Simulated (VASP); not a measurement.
# CaF3 (I4/mmm) in VASP: a series of runs

CaF3 is run at these levels: PBEsol; tasks: single point.

Everything below comes from runs of VASP 6.6.1. Logs are shortened: lines on timing, memory, paths and dates and some standing lists are left out, and cuts for length are marked.

## Step 1: The cell of the first run

The structure is tetragonal, space group I4/mmm (No. 139). The conventional cell has a = 3.799 Å, b = 3.799 Å, c = 6.445 Å, α = 90.00°, β = 90.00°, γ = 90.00°. Within 3.3 Å of Ca (site symmetry 4/mmm) lie 14 F at 2.49 to 3.22 Å. Within 3.3 Å of F (site symmetry 4/mmm) lie 8 F at 2.49 Å and 6 Ca at 2.69 to 3.22 Å. F (site symmetry -4m2) has 4 Ca at 2.49 Å and 10 F at 2.49 to 3.22 Å within 3.3 Å.

## Step 2: Single point, PBEsol

INCAR

```
  PREC = Accurate
  ENCUT = 520
  EDIFF = 1E-6
  ISMEAR = -1
  SIGMA = 0.05
  LREAL = False
  LASPH = True
  NELM = 100
  ALGO = Normal
  ISIF = 2
  LWAVE = False
  LCHARG = False
  GGA = PS
  NBANDS = 24
```

KPOINTS

```
Automatic mesh
0
Gamma
  10 10 10
```

POSCAR

```
CaF3
1.0
   -1.8994070000      1.8994070000      3.2226830000
    1.8994070000     -1.8994070000      3.2226830000
    1.8994070000      1.8994070000     -3.2226830000
Ca F
1 3
Direct
    0.0000000000      0.0000000000      0.0000000000
    0.5000000000      0.5000000000      0.0000000000
    0.2500000000      0.7500000000      0.5000000000
    0.7500000000      0.2500000000      0.5000000000
```

Potentials or basis: VASP PAW PBE potentials, release 64 (Ca_sv, F).

Run with:

```bash
cat potpaw_PBE.64/Ca_sv/POTCAR potpaw_PBE.64/F/POTCAR > POTCAR
mpirun -np 1 vasp_std > vasp.out
```

OUTCAR:

```text
PREC = Accurate
   ENCUT = 520
   EDIFF = 1E-6
   ISMEAR = -1
   LREAL = False
   LASPH = True
   NELM = 100
   ISIF = 2
   GGA = PS

 ion  position               nearest neighbor table
   1  0.000  0.000  0.000-   4 2.49   3 2.49   3 2.49   4 2.49   3 2.49   4 2.49   4 2.49   3 2.49

   2  0.500  0.500  0.000-
   3  0.250  0.750  0.500-   1 2.49   1 2.49   1 2.49   1 2.49
   4  0.750  0.250  0.500-   1 2.49   1 2.49   1 2.49   1 2.49

  LATTYP: Found a body centered tetragonal cell.
 ALAT       =     3.7988140000
 C/A-ratio  =     1.6966784897

  Lattice vectors:

 A1 = (  -1.8994070000,   1.8994070000,   3.2226830000)
 A2 = (   1.8994070000,  -1.8994070000,   3.2226830000)
 A3 = (   1.8994070000,   1.8994070000,  -3.2226830000)

Analysis of symmetry for initial positions (statically):
=====================================================================
 Subroutine PRICEL returns:
 Original cell was already a primitive cell.

 Routine SETGRP: Setting up the symmetry group for a
 body centered tetragonal supercell.

 Subroutine GETGRP returns: Found 16 space group operations
 (whereof 16 operations were pure point group operations)
 out of a pool of 16 trial point group operations.

The static configuration has the point symmetry D_4h.

Analysis of symmetry for dynamics (positions and initial velocities):
=====================================================================
 Subroutine PRICEL returns:
 Original cell was already a primitive cell.

 Routine SETGRP: Setting up the symmetry group for a
 body centered tetragonal supercell.

 Subroutine GETGRP returns: Found 16 space group operations
 (whereof 16 operations were pure point group operations)
 out of a pool of 16 trial point group operations.

The dynamic configuration has the point symmetry D_4h.

 Subroutine INISYM returns: Found 16 space group operations
 (whereof 16 operations are pure point group operations),
 and found     1 'primitive' translations

----------------------------------------------------------------------------------------

                                     Primitive cell

  volume of cell :      46.5065

  direct lattice vectors                    reciprocal lattice vectors
    -1.899407000  1.899407000  3.222683000     0.000000000  0.263240053  0.155150227
     1.899407000 -1.899407000  3.222683000     0.263240053  0.000000000  0.155150227
     1.899407000  1.899407000 -3.222683000     0.263240053  0.263240053  0.000000000

  length of vectors
     4.195375981  4.195375981  4.195375981     0.305560008  0.305560008  0.372277654

  position of ions in fractional coordinates (direct lattice)
     0.000000000  0.000000000  0.000000000
     0.500000000  0.500000000  0.000000000
     0.250000000  0.750000000  0.500000000
     0.750000000  0.250000000  0.500000000

  ion indices of the primitive-cell ions
   primitive index   ion index
                 1           1
                 2           2
                 3           3
                 4           4

----------------------------------------------------------------------------------------

 KPOINTS: Automatic mesh

Automatic generation of k-mesh.
 Grid dimensions read from file:
 generate k-points for:   10   10   10

 Generating k-lattice:

  Cartesian coordinates                     Fractional coordinates (reciprocal lattice)
     0.000000000  0.026324005  0.015515023     0.100000000  0.000000000 -0.000000000
     0.026324005  0.000000000  0.015515023     0.000000000  0.100000000 -0.000000000
     0.026324005  0.026324005  0.000000000     0.000000000  0.000000000  0.100000000

  Length of vectors
     0.030556001  0.030556001  0.037227765

  Shift w.r.t. Gamma in fractional coordinates (k-lattice)
     0.000000000  0.000000000  0.000000000

 Subroutine IBZKPT returns following result:
 ===========================================

 Found    102 irreducible k-points:

 Following reciprocal coordinates:
            Coordinates               Weight
  0.000000  0.000000  0.000000      1.000000
  0.100000  0.000000 -0.000000      8.000000
  0.200000  0.000000 -0.000000      8.000000
  0.300000  0.000000  0.000000      8.000000
  0.400000  0.000000 -0.000000      8.000000
  0.500000  0.000000 -0.000000      4.000000
[... 16 lines left out ...]
  0.300000  0.300000  0.000000      8.000000
  0.400000  0.300000  0.000000     16.000000
 [... further k-points ...]
   k-points           NKPTS =    102   k-points in BZ     NKDIM =    102   number of bands    NBANDS=     24
   number of dos      NEDOS =    301   number of ions     NIONS =      4
   total plane-waves  NPLWV =  32768
   dimension x,y,z NGX =    32 NGY =   32 NGZ =   32
   dimension x,y,z NGXF=    64 NGYF=   64 NGZF=   64
   ions per type =               1   3
   NGX,Y,Z   is equivalent  to a cutoff of  12.68, 12.68, 12.68 a.u.
   NGXF,Y,Z  is equivalent  to a cutoff of  25.36, 25.36, 25.36 a.u.
 SYSTEM =  unknown system
   PREC   = accura    normal or accurate (medium, high low for compatibility)
   ISTART =      0    job   : 0-new  1-cont  2-samecut
   ICHARG =      2    charge: 1-file 2-atom 10-const
   ISPIN  =      1    spin polarized calculation?
   LNONCOLLINEAR =      F non collinear calculations
   LSORBIT =      F    spin-orbit coupling
   LASPH  =      T    aspherical Exc in radial PAW
   ENCUT  =  520.0 eV  38.22 Ry    6.18 a.u.   7.80  7.80  7.80*2*pi/ulx,y,z
   NELM   =    100;   NELMIN=  2; NELMDL= -5     # of ELM steps
   EDIFF  = 0.1E-05   stopping-criterion for ELM
   LREAL  =      F    real-space projection
   EDIFFG = 0.1E-04   stopping-criterion for IOM
   NSW    =      0    number of steps for IOM
   IBRION =     -1    ionic relax: 0-MD 1-quasi-New 2-CG
   NFREE  =      0    steps in history (QN), initial steepest desc. (CG)
   ISIF   =      2    stress and relaxation
   ISYM   =      2    0-nonsym 1-usesym 2-fastsym
   POTIM  = 0.5000    time-step for ionic-motion
   TEBEG  =    0.0;   TEEND  =   0.0 temperature during run
   PSTRESS=    0.0 pullay stress
   NELECT =      31.0000    total number of electrons
   NUPDOWN=      -1.0000    fix difference up-down
   EMIN   =  10.00;   EMAX   =-10.00  energy-range for DOS
   EFERMI =   0.00;   METHOD = LEGACY
   ISMEAR =    -1;   SIGMA  =   0.05  broadening in eV -4-tet -1-fermi 0-gaus
   EFERMI_NEDOS =   21; number of points for ismear=-14 and -15
   IALGO  =     38    algorithm
   IMIX   =      4    mixing-type and parameters
     AMIX     =   0.40;   BMIX     =  1.00
     AMIX_MAG =   1.60;   BMIX_MAG =  1.00
  volume/ion in A,a.u.               =      11.63        78.46
  Fermi-wavevector in a.u.,A,eV,Ry     =   1.430071  2.702442 27.825305  2.045102
  Thomas-Fermi vector in A             =   2.549956
   LORBIT       =      0    0 simple, 1 ext, 2 COOP (PROOUT), +10 PAW based schemes
   GGA     = PS    functional components
   LHFCALC =     F    Hartree Fock is set to
   AEXX    =    0.0000 exact exchange contribution
   IVDW    =     0    specifies the selected vdW correction
   LEPSILON=     F    determine dielectric tensor
   LRPA    =     F    only Hartree local field effects (RPA)
 non-spin polarized calculation
  energy-cutoff  :      520.00
  volume of cell :       46.51
 maximum number of plane-waves:      1266
   NGX = 15   NGY = 15   NGZ = 15

 number of electron      31.0000011 magnetization

 Free energy of the ion-electron system (eV)
  ---------------------------------------------------
  ext. energy  EPLUGINS =         0.00000000
  ---------------------------------------------------
  free energy    TOTEN  =       -18.70732881 eV

  energy without entropy =      -18.62191129  energy(sigma->0) =      -18.66462005

 E-fermi :  -0.6956     XC(G=0): -10.7185

 val. band max:       -0.6964825637   @ k =  -0.1000  -0.3000   0.1000
 cond. band min:      -0.6934163300   @ k =  -0.4000   0.4000   0.2000
 fundamental gap:      0.0030662337
 Fermi energy:        -0.6956148062

 k-point     1 :       0.0000    0.0000    0.0000
  band No.  band energies     occupation
      1     -37.1773      2.00000
      2     -21.3302      2.00000
      3     -20.0656      2.00000
      4     -19.8085      2.00000
      5     -18.1948      2.00000
      6     -18.1921      2.00000
[... 16 lines left out ...]
     23      16.4253      0.00000
     24      18.2745      0.00000

 k-point     2 :       0.1000    0.0000   -0.0000
  band No.  band energies     occupation
      1     -37.1755      2.00000
      2     -21.3220      2.00000
      3     -20.0849      2.00000
      4     -19.8358      2.00000
      5     -18.1934      2.00000
      6     -18.1923      2.00000
[... 16 lines left out ...]
     23      16.3013      0.00000
     24      17.8894      0.00000

 k-point     3 :       0.2000    0.0000   -0.0000
  band No.  band energies     occupation
      1     -37.1708      2.00000
      2     -21.2917      2.00000
      3     -20.1490      2.00000
      4     -19.9073      2.00000
      5     -18.1932      2.00000
      6     -18.1927      2.00000
[... 16 lines left out ...]
     23      15.9310      0.00000
     24      16.9818      0.00000

 k-point     4 :       0.3000    0.0000    0.0000
  band No.  band energies     occupation
      1     -37.1650      2.00000
      2     -21.2315      2.00000
      3     -20.2565      2.00000
      4     -19.9975      2.00000
      5     -18.1935      2.00000
      6     -18.1932      2.00000
[... 16 lines left out ...]
     23      15.1290      0.00000
     24      16.1555      0.00000

 k-point     5 :       0.4000    0.0000   -0.0000
  band No.  band energies     occupation
      1     -37.1604      2.00000
      2     -21.1541      2.00000
      3     -20.3764      2.00000
      4     -20.0709      2.00000
      5     -18.1945      2.00000
      6     -18.1936      2.00000
[... 451 lines left out ...]
 k-point    22 :      -0.2000    0.2000    0.0000
  band No.  band energies     occupation
      1     -37.1673      2.00000
      2     -21.2666      2.00000
      3     -20.1810      2.00000
      4     -19.9145      2.00000
      5     -18.2335      2.00000
      6     -18.2051      2.00000
[... 16 lines left out ...]
     23      16.4092      0.00000
     24      16.6739      0.00000

 k-point    23 :       0.3000    0.3000    0.0000
  band No.  band energies     occupation
      1     -37.1548      2.00000
      2     -20.9410      2.00000
      3     -20.4957      2.00000
      4     -20.2574      2.00000
      5     -18.2123      2.00000
      6     -18.0531      2.00000
[... 16 lines left out ...]
     23      14.8379      0.00000
     24      15.4136      0.00000

 k-point    24 :       0.4000    0.3000    0.0000
  band No.  band energies     occupation
      1     -37.1523      2.00000
      2     -20.8170      2.00000
      3     -20.5873      2.00000
      4     -20.3054      2.00000
      5     -18.2329      2.00000
      6     -18.0660      2.00000
[... 16 lines left out ...]
     23      14.2174      0.00000
     24      15.4128      0.00000

 [... further k-points ...]
[... 5 lines left out ...]
  --------------------------------------------------------------------------------------
  -------------------------------------------------------------------------------------
  Total       -0.9538543     -0.9538543     -1.2847081      0.0000000      0.0000000      0.0000000
  in kB      -32.8608636    -32.8608636    -44.2589805      0.0000000      0.0000000      0.0000000
  external PRESSURE =     -36.6602359 kB  Pullay stress =       0.0000000 kB

 VOLUME and BASIS-vectors are now :
 -----------------------------------------------------------------------------
  energy-cutoff  :      520.00
  volume of cell :       46.51
      direct lattice vectors                 reciprocal lattice vectors
    -1.899407000  1.899407000  3.222683000     0.000000000  0.263240053  0.155150227
     1.899407000 -1.899407000  3.222683000     0.263240053  0.000000000  0.155150227
     1.899407000  1.899407000 -3.222683000     0.263240053  0.263240053  0.000000000

 POSITION                                       TOTAL-FORCE (eV/Angst)
 -----------------------------------------------------------------------------------
      0.00000      0.00000      0.00000        -0.000000      0.000000      0.000000
      0.00000      0.00000      3.22268        -0.000000      0.000000      0.000000
      1.89941      0.00000      1.61134        -0.000000     -0.000000      0.000000
      0.00000      1.89941      1.61134         0.000000      0.000000     -0.000000
 -----------------------------------------------------------------------------------
    total drift:                               -0.000000     -0.000000      0.000000

  FREE ENERGIE OF THE ION-ELECTRON SYSTEM (eV)
  ---------------------------------------------------
  free  energy   TOTEN  =       -18.7073288085 eV

  energy  without entropy=      -18.6219112897  energy(sigma->0) =      -18.66462005
```

Wall time 44 s (1 thread of Intel Xeon 6975P-C (Granite Rapids), shared host); peak memory 0.23 GiB.

What came out:

| Quantity | Value |
| --- | --- |
| Free energy | -18.7073 eV |
| Pressure | -3.7 GPa |

Caveat: the PAW data sets were made with another functional, which shifts forces and pressure a little; an odd number of electrons without spin polarisation forces a metal; a magnetic or distorted state may lie lower.

## Step 3: Single point, PBEsol (volume scaled by 1.02)

INCAR

```
SYSTEM = CaF3
PREC = Accurate
ENCUT = 520
EDIFF = 1E-6
ISMEAR = -1
SIGMA = 0.05
LREAL = .FALSE.
LASPH = .TRUE.
NELM = 100
ALGO = Normal
ISIF = 2
LWAVE = .FALSE.
LCHARG = .FALSE.
GGA = PS
NBANDS = 24
```

KPOINTS

```
regular mesh
0
G
  10 10 10
  0 0 0
```

POSCAR

```
CaF3
1.0
   -1.9119862209      1.9119862209      3.2440258935
    1.9119862209     -1.9119862209      3.2440258935
    1.9119862209      1.9119862209     -3.2440258935
Ca F
1 3
Direct
    0.0000000000      0.0000000000      0.0000000000
    0.5000000000      0.5000000000      0.0000000000
    0.2500000000      0.7500000000      0.5000000000
    0.7500000000      0.2500000000      0.5000000000
```

Potentials or basis: VASP PAW PBE potentials, release 64 (Ca_sv, F).

Run with:

```bash
cat potpaw_PBE.64/Ca_sv/POTCAR potpaw_PBE.64/F/POTCAR > POTCAR
mpirun -np 1 vasp_std > vasp.out
```

Wall time 46 s (1 thread of Intel Xeon 6975P-C (Granite Rapids), shared host); peak memory 0.24 GiB.

Results (log left out):

| Quantity | Value |
| --- | --- |
| Free energy | -18.6851 eV |
| Pressure | -5.0 GPa |

Stress tensor (GPa, compression positive):
```
-4.53  0.00  0.00
 0.00 -4.53  0.00
 0.00  0.00 -5.79
```

Levels at points of the mesh, in eV from the Fermi level:
| k point | band 14 | band 15 | band 16 | band 17 | band 18 | band 19 |
| --- | --- | --- | --- | --- | --- | --- |
| (0.00, 0.00, 0.00) | -0.05 | 0.01 | 0.01 | 7.92 | 8.54 | 8.78 |
| (0.50, 0.00, 0.00) | -0.41 | -0.29 | -0.02 | 8.85 | 9.26 | 9.51 |
| (0.50, 0.50, 0.00) | -0.15 | -0.06 | 0.12 | 8.67 | 8.78 | 9.35 |
| (0.50, 0.50, 0.50) | -0.45 | -0.27 | -0.27 | 7.82 | 8.32 | 9.15 |

Caveat: the PAW data sets were made with another functional, which shifts forces and pressure a little; an odd number of electrons without spin polarisation forces a metal; a magnetic or distorted state may lie lower.

## Step 4: Single point, PBEsol (volume scaled by 1.04)

INCAR

```
SYSTEM = CaF3
PREC     = Accurate       ! precision mode
ENCUT    = 520            ! plane-wave cutoff, eV
EDIFF    = 1E-7           ! SCF threshold, eV
ISMEAR   = -1             ! smearing method
SIGMA    = 0.05           ! smearing width, eV
LREAL    = .False.        ! projectors in reciprocal space
LASPH    = .True.         ! aspherical terms in the spheres
NELM     = 80             ! most SCF steps
ALGO     = Normal         ! electronic algorithm
ISIF     = 2              ! what is computed and relaxed
LWAVE    = .False.        ! write WAVECAR
LCHARG   = .True.         ! write CHGCAR
GGA      = PS             ! functional
LELF     = .True.         ! ELF
LVHAR    = .True.       
NBANDS   = 24             ! bands
```

KPOINTS

```
regular mesh
0
Gamma
  10 10 10
  0 0 0
```

POSCAR

```
CaF3
1.0
   -1.9244020637      1.9244020637      3.2650915870
    1.9244020637     -1.9244020637      3.2650915870
    1.9244020637      1.9244020637     -3.2650915870
Ca F
1 3
Direct
    0.0000000000      0.0000000000      0.0000000000
    0.5000000000      0.5000000000      0.0000000000
    0.2500000000      0.7500000000      0.5000000000
    0.7500000000      0.2500000000      0.5000000000
```

Run with:

```bash
cat potpaw_PBE.64/Ca_sv/POTCAR potpaw_PBE.64/F/POTCAR > POTCAR
mpirun -np 1 vasp_std > vasp.out
```

Run time: 46 s. Hardware: 1 thread of Intel Xeon 6975P-C (Granite Rapids), shared host; peak memory 0.24 GiB.

The run converged. Its results:

- Free energy: -18.6556 eV
- Pressure: -6.1 GPa

Stress tensor (GPa, compression positive):
```
-5.66  0.00  0.00
 0.00 -5.66  0.00
 0.00  0.00 -6.99
```

Levels at points of the mesh, in eV from the Fermi level:
```csv
k point,band 14,band 15,band 16,band 17,band 18,band 19
"(0.00, 0.00, 0.00)",-0.05,0.00,0.00,7.85,8.40,8.71
"(0.50, 0.00, 0.00)",-0.39,-0.28,-0.02,8.76,9.16,9.40
"(0.50, 0.50, 0.00)",-0.14,-0.06,0.12,8.59,8.69,9.26
"(0.50, 0.50, 0.50)",-0.44,-0.26,-0.26,7.76,8.25,9.07
```

Caveat: the PAW data sets were made with another functional, which shifts forces and pressure a little; an odd number of electrons without spin polarisation forces a metal; a magnetic or distorted state may lie lower.

(Part 1 of 2 ends here.)
